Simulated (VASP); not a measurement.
# Te2Mo in VASP: single point with PBE+D3(BJ)

Aim: the single point of Te2Mo with PBE+D3(BJ).

All numbers are computed with VASP 6.6.1; they aren't measurements. Logs are shortened: lines on timing, memory, paths and dates and some standing lists are left out, and cuts for length are marked.

**1. The cell of the first run**

The cell holds a slab with vacuum, 6 atoms: a = 3.504 Å, b = 3.504 Å, c = 24.768 Å, α = 90.00°, β = 90.00°, γ = 120.00°.

**2. Single point, PBE+D3(BJ) (layers slid over each other)**

The input, INCAR:

```
  PREC = Accurate
  ENCUT = 520
  EDIFF = 1E-7
  ISMEAR = 0
  SIGMA = 0.05
  LREAL = F
  LASPH = T
  NELM = 100
  ALGO = Normal
  ISIF = 2
  LWAVE = F
  LCHARG = F
  LDIPOL = T
  IDIPOL = 3
  DIPOL = 0.5 0.5 0.402
  GGA = PE
  IVDW = 12
  NBANDS = 35
```

The input, KPOINTS:

```
Automatic mesh
0
Gamma
  9 9 1
```

The input, POSCAR:

```
Te2Mo
1.0
    3.5038816881      0.0000000000      0.0000000000
   -1.7519408440      3.0344505538      0.0000000000
    0.0000000000      0.0000000000     24.7677198395
Te Mo
4 2
Direct
    0.3333333333      0.6666666667      0.1816881017
    0.3333333333      0.6666666667      0.3284056818
    0.5000000000      1.0000000000      0.4749674171
    0.5000000000      1.0000000000      0.6216849972
    0.6666666667      0.3333333333      0.2550468917
    0.8333333333      0.6666666667      0.5483262072
```

Potentials or basis: VASP PAW PBE potentials, release 64 (Te, Mo_sv).

Command:

```
> cat potpaw_PBE.64/Te/POTCAR potpaw_PBE.64/Mo_sv/POTCAR > POTCAR
> mpirun -np 1 vasp_std > vasp.out
```

OUTCAR:

```text
PREC = Accurate
   ENCUT = 520
   EDIFF = 1E-7
   ISMEAR = 0
   LREAL = F
   LASPH = T
   NELM = 100
   ISIF = 2
   GGA = PE
   IVDW = 12
 IVDW          = 12

 ion  position               nearest neighbor table
   1  0.333  0.667  0.182-   5 2.72   5 2.72   5 2.72   2 3.63
   2  0.333  0.667  0.328-   5 2.72   5 2.72   5 2.72   1 3.63
   3  0.500  0.000  0.475-   6 2.72   6 2.72   6 2.72   4 3.63
   4  0.500  0.000  0.622-   6 2.72   6 2.72   6 2.72   3 3.63
   5  0.667  0.333  0.255-   1 2.72   1 2.72   1 2.72   2 2.72   2 2.72   2 2.72
   6  0.833  0.667  0.548-   4 2.72   4 2.72   4 2.72   3 2.72   3 2.72   3 2.72

  LATTYP: Found a hexagonal cell.
 ALAT       =     3.5038816881
 C/A-ratio  =     7.0686518679

  Lattice vectors:

 A1 = (   3.5038816881,   0.0000000000,   0.0000000000)
 A2 = (  -1.7519408440,   3.0344505538,   0.0000000000)
 A3 = (   0.0000000000,   0.0000000000,  24.7677198395)

Analysis of symmetry for initial positions (statically):
=====================================================================
 Subroutine PRICEL returns:
 Original cell was already a primitive cell.

 Routine SETGRP: Setting up the symmetry group for a
 hexagonal supercell.

 Subroutine GETGRP returns: Found  2 space group operations
 (whereof  2 operations were pure point group operations)
 out of a pool of 24 trial point group operations.

The static configuration has the point symmetry C_1h.

Analysis of symmetry for dynamics (positions and initial velocities):
=====================================================================
 Subroutine PRICEL returns:
 Original cell was already a primitive cell.

 Routine SETGRP: Setting up the symmetry group for a
 hexagonal supercell.

 Subroutine GETGRP returns: Found  2 space group operations
 (whereof  2 operations were pure point group operations)
 out of a pool of 24 trial point group operations.

The dynamic configuration has the point symmetry C_1h.

 Subroutine INISYM returns: Found  2 space group operations
 (whereof  2 operations are pure point group operations),
 and found     1 'primitive' translations

----------------------------------------------------------------------------------------

                                     Primitive cell

  volume of cell :     263.3392

  direct lattice vectors                    reciprocal lattice vectors
     3.503881688  0.000000000  0.000000000     0.285397764  0.164774476  0.000000000
    -1.751940844  3.034450554  0.000000000     0.000000000  0.329548952  0.000000000
     0.000000000  0.000000000 24.767719839     0.000000000  0.000000000  0.040375134

  length of vectors
     3.503881688  3.503881688 24.767719839     0.329548952  0.329548952  0.040375134

  position of ions in fractional coordinates (direct lattice)
     0.333333333  0.666666667  0.181688102
     0.333333333  0.666666667  0.328405682
     0.500000000  0.000000000  0.474967417
     0.500000000  0.000000000  0.621684997
     0.666666667  0.333333333  0.255046892
     0.833333333  0.666666667  0.548326207

  ion indices of the primitive-cell ions
   primitive index   ion index
                 1           1
                 2           2
                 3           3
                 4           4
                 5           5
                 6           6

----------------------------------------------------------------------------------------

 KPOINTS: Automatic mesh

Automatic generation of k-mesh.
 Grid dimensions read from file:
 generate k-points for:    9    9    1

 Generating k-lattice:

  Cartesian coordinates                     Fractional coordinates (reciprocal lattice)
     0.031710863  0.018308275  0.000000000     0.111111111  0.000000000  0.000000000
     0.000000000  0.036616550  0.000000000     0.000000000  0.111111111  0.000000000
     0.000000000  0.000000000  0.040375134     0.000000000  0.000000000  1.000000000

  Length of vectors
     0.036616550  0.036616550  0.040375134

  Shift w.r.t. Gamma in fractional coordinates (k-lattice)
     0.000000000  0.000000000  0.000000000

 Subroutine IBZKPT returns following result:
 ===========================================

 Found     25 irreducible k-points:

 Following reciprocal coordinates:
            Coordinates               Weight
  0.000000  0.000000  0.000000      1.000000
  0.111111  0.000000  0.000000      4.000000
  0.000000  0.111111  0.000000      2.000000
  0.222222 -0.000000  0.000000      4.000000
  0.000000  0.222222  0.000000      2.000000
  0.333333  0.000000  0.000000      4.000000
[... 16 lines left out ...]
 -0.222222 -0.444444  0.000000      4.000000
  0.444444  0.333333  0.000000      4.000000
   k-points           NKPTS =     25   k-points in BZ     NKDIM =     25   number of bands    NBANDS=     35
   number of dos      NEDOS =    301   number of ions     NIONS =      6
   total plane-waves  NPLWV = 150528
   dimension x,y,z NGX =    28 NGY =   28 NGZ =  192
   dimension x,y,z NGXF=    56 NGYF=   56 NGZF=  384
   ions per type =               4   2
   NGX,Y,Z   is equivalent  to a cutoff of  13.28, 13.28, 12.89 a.u.
   NGXF,Y,Z  is equivalent  to a cutoff of  26.57, 26.57, 25.77 a.u.
 SYSTEM =  unknown system
   PREC   = accura    normal or accurate (medium, high low for compatibility)
   ISTART =      0    job   : 0-new  1-cont  2-samecut
   ICHARG =      2    charge: 1-file 2-atom 10-const
   ISPIN  =      1    spin polarized calculation?
   LNONCOLLINEAR =      F non collinear calculations
   LSORBIT =      F    spin-orbit coupling
   LASPH  =      T    aspherical Exc in radial PAW
   ENCUT  =  520.0 eV  38.22 Ry    6.18 a.u.   6.51  6.51 46.05*2*pi/ulx,y,z
   NELM   =    100;   NELMIN=  2; NELMDL= -5     # of ELM steps
   EDIFF  = 0.1E-06   stopping-criterion for ELM
   LREAL  =      F    real-space projection
   EDIFFG = 0.1E-05   stopping-criterion for IOM
   NSW    =      0    number of steps for IOM
   IBRION =     -1    ionic relax: 0-MD 1-quasi-New 2-CG
   NFREE  =      0    steps in history (QN), initial steepest desc. (CG)
   ISIF   =      2    stress and relaxation
   ISYM   =      2    0-nonsym 1-usesym 2-fastsym
   POTIM  = 0.5000    time-step for ionic-motion
   TEBEG  =    0.0;   TEEND  =   0.0 temperature during run
   PSTRESS=    0.0 pullay stress
   NELECT =      52.0000    total number of electrons
   NUPDOWN=      -1.0000    fix difference up-down
   EMIN   =  10.00;   EMAX   =-10.00  energy-range for DOS
   EFERMI =   0.00;   METHOD = LEGACY
   ISMEAR =     0;   SIGMA  =   0.05  broadening in eV -4-tet -1-fermi 0-gaus
   EFERMI_NEDOS =   21; number of points for ismear=-14 and -15
   IALGO  =     38    algorithm
   IMIX   =      4    mixing-type and parameters
     AMIX     =   0.40;   BMIX     =  1.00
     AMIX_MAG =   1.60;   BMIX_MAG =  1.00
  volume/ion in A,a.u.               =      43.89       296.18
  Fermi-wavevector in a.u.,A,eV,Ry     =   0.953317  1.801508 12.365161  0.908814
  Thomas-Fermi vector in A             =   2.081961
   LORBIT       =      0    0 simple, 1 ext, 2 COOP (PROOUT), +10 PAW based schemes
   GGA     = PE    functional components
   LHFCALC =     F    Hartree Fock is set to
   AEXX    =    0.0000 exact exchange contribution
   IVDW    =    12    specifies the selected vdW correction
   LEPSILON=     F    determine dielectric tensor
   LRPA    =     F    only Hartree local field effects (RPA)
 non-spin polarized calculation
 Gauss-broadening in eV      SIGMA  =   0.05
  energy-cutoff  :      520.00
  volume of cell :      263.34
 maximum number of plane-waves:      7173
 NGX is ok and might be reduce to    28

 dipolmoment           0.000000      0.000000     -0.000001 electrons x Angstroem

 number of electron      52.0000000 magnetization

 dipolmoment           0.000000      0.000000      0.000903 electrons x Angstroem

 Free energy of the ion-electron system (eV)
  ---------------------------------------------------
  ext. energy  EPLUGINS =         0.00000000
  ---------------------------------------------------
  free energy    TOTEN  =       -35.94673498 eV

  energy without entropy =      -35.94673498  energy(sigma->0) =      -35.94673498

 E-fermi :   2.7586     XC(G=0):  -6.4105

 val. band max:        2.4960081558   @ k =   0.3333   0.3333   0.0000
 cond. band min:       3.5909480486   @ k =  -0.4444   0.2222   0.0000
 fundamental gap:      1.0949398928
 Fermi energy:         2.7585674308

 k-point     1 :       0.0000    0.0000    0.0000
  band No.  band energies     occupation
      1     -58.1873      2.00000
      2     -58.1738      2.00000
      3     -32.3656      2.00000
      4     -32.3516      2.00000
      5     -32.2204      2.00000
      6     -32.2191      2.00000
[... 27 lines left out ...]
     34       5.9794      0.00000
     35       6.6618      0.00000

 k-point     2 :       0.1111    0.0000    0.0000
  band No.  band energies     occupation
      1     -58.1861      2.00000
      2     -58.1726      2.00000
      3     -32.3622      2.00000
      4     -32.3481      2.00000
      5     -32.2354      2.00000
      6     -32.2238      2.00000
[... 27 lines left out ...]
     34       5.8001      0.00000
     35       6.9009      0.00000

 k-point     3 :       0.0000    0.1111    0.0000
  band No.  band energies     occupation
      1     -58.1861      2.00000
      2     -58.1726      2.00000
      3     -32.3622      2.00000
      4     -32.3481      2.00000
      5     -32.2364      2.00000
      6     -32.2228      2.00000
[... 27 lines left out ...]
     34       5.8450      0.00000
     35       6.9025      0.00000

 k-point     4 :       0.2222   -0.0000    0.0000
  band No.  band energies     occupation
      1     -58.1830      2.00000
      2     -58.1695      2.00000
      3     -32.3533      2.00000
      4     -32.3393      2.00000
      5     -32.2755      2.00000
      6     -32.2628      2.00000
[... 27 lines left out ...]
     34       6.0168      0.00000
     35       7.4465      0.00000

 k-point     5 :       0.0000    0.2222    0.0000
  band No.  band energies     occupation
      1     -58.1830      2.00000
      2     -58.1695      2.00000
      3     -32.3533      2.00000
      4     -32.3394      2.00000
      5     -32.2765      2.00000
      6     -32.2623      2.00000
[... 638 lines left out ...]
 k-point    22 :       0.3333    0.2222    0.0000
  band No.  band energies     occupation
      1     -58.1763      2.00000
      2     -58.1628      2.00000
      3     -32.3352      2.00000
      4     -32.3330      2.00000
      5     -32.3230      2.00000
      6     -32.3182      2.00000
[... 27 lines left out ...]
     34       6.5289      0.00000
     35       7.0106      0.00000

 k-point    23 :      -0.2222   -0.4444    0.0000
  band No.  band energies     occupation
      1     -58.1763      2.00000
      2     -58.1628      2.00000
      3     -32.3361      2.00000
      4     -32.3328      2.00000
      5     -32.3238      2.00000
      6     -32.3171      2.00000
[... 27 lines left out ...]
     34       6.4546      0.00000
     35       7.1583      0.00000

 k-point    24 :       0.4444    0.3333    0.0000
  band No.  band energies     occupation
      1     -58.1763      2.00000
      2     -58.1628      2.00000
      3     -32.3345      2.00000
      4     -32.3334      2.00000
      5     -32.3221      2.00000
      6     -32.3193      2.00000
[... 27 lines left out ...]
     34       6.5562      0.00000
     35       6.9845      0.00000

 [... further k-points ...]

------------------------ aborting loop because EDIFF is reached ----------------------------------------

 vacuum level on the upper side and lower side of the slab       (xc-potential included)        -0.109        -0.123

 Edisp (eV)   -2.75761

 E8    (eV) :    -1.3046

  FORCE on cell =-STRESS in cart. coord.  units (eV):
  Direction    XX          YY          ZZ          XY          YZ          ZX
  --------------------------------------------------------------------------------------
  -------------------------------------------------------------------------------------
  Total      -0.23322    -0.09338     0.12036    -0.00000     0.52171     0.00000
  in kB      -1.41890    -0.56814     0.73230    -0.00000     3.17414     0.00000
  external pressure =       -0.42 kB  Pullay stress =        0.00 kB

 VOLUME and BASIS-vectors are now :
 -----------------------------------------------------------------------------
  energy-cutoff  :      520.00
  volume of cell :      263.34
      direct lattice vectors                 reciprocal lattice vectors
     3.503881688  0.000000000  0.000000000     0.285397764  0.164774476  0.000000000
    -1.751940844  3.034450554  0.000000000     0.000000000  0.329548952  0.000000000
     0.000000000  0.000000000 24.767719839     0.000000000  0.000000000  0.040375134

 POSITION                                       TOTAL-FORCE (eV/Angst)
 -----------------------------------------------------------------------------------
     -0.00000      2.02297      4.50000         0.000000      0.004184      0.002059
     -0.00000      2.02297      8.13386        -0.000000     -0.096688     -0.028631
      1.75194      0.00000     11.76386         0.000000      0.094091      0.034851
      1.75194      0.00000     15.39772        -0.000000     -0.000710      0.002900
      1.75194      1.01148      6.31693        -0.000000     -0.028805     -0.013441
      1.75194      2.02297     13.58079         0.000000      0.027928      0.002263
 -----------------------------------------------------------------------------------
    total drift:                               -0.000000      0.000331     -0.000258

  FREE ENERGIE OF THE ION-ELECTRON SYSTEM (eV)
  ---------------------------------------------------
  free  energy   TOTEN  =       -38.7043406544 eV

  energy  without entropy=      -38.7043406544  energy(sigma->0) =      -38.70434065

 vacuum level on the upper side and lower side of the slab         7.217         7.203
```

It took 4.8 min on 1 thread of Intel Xeon 6975P-C (Granite Rapids), shared host; peak memory 0.47 GiB.

What came out:

```yaml
Free_energy: -38.7043 eV
Largest_force: 0.101 eV/Å
Band_gap_on_the_k_mesh: 1.09 eV (least direct gap 1.15 eV)
Dispersion_energy_per_atom: -0.460 eV
```

Forces in eV/Å, atoms in the order of the input:
```
Te   0.000  0.004  0.002
Te   0.000 -0.097 -0.029
Te   0.000  0.094  0.035
Te   0.000 -0.001  0.003
Mo   0.000 -0.029 -0.013
Mo   0.000  0.028  0.002
```

Caveat: the cell differs from its parent crystal (layers slid over each other); spin-orbit coupling is left out, which moves the levels of the heavy elements.
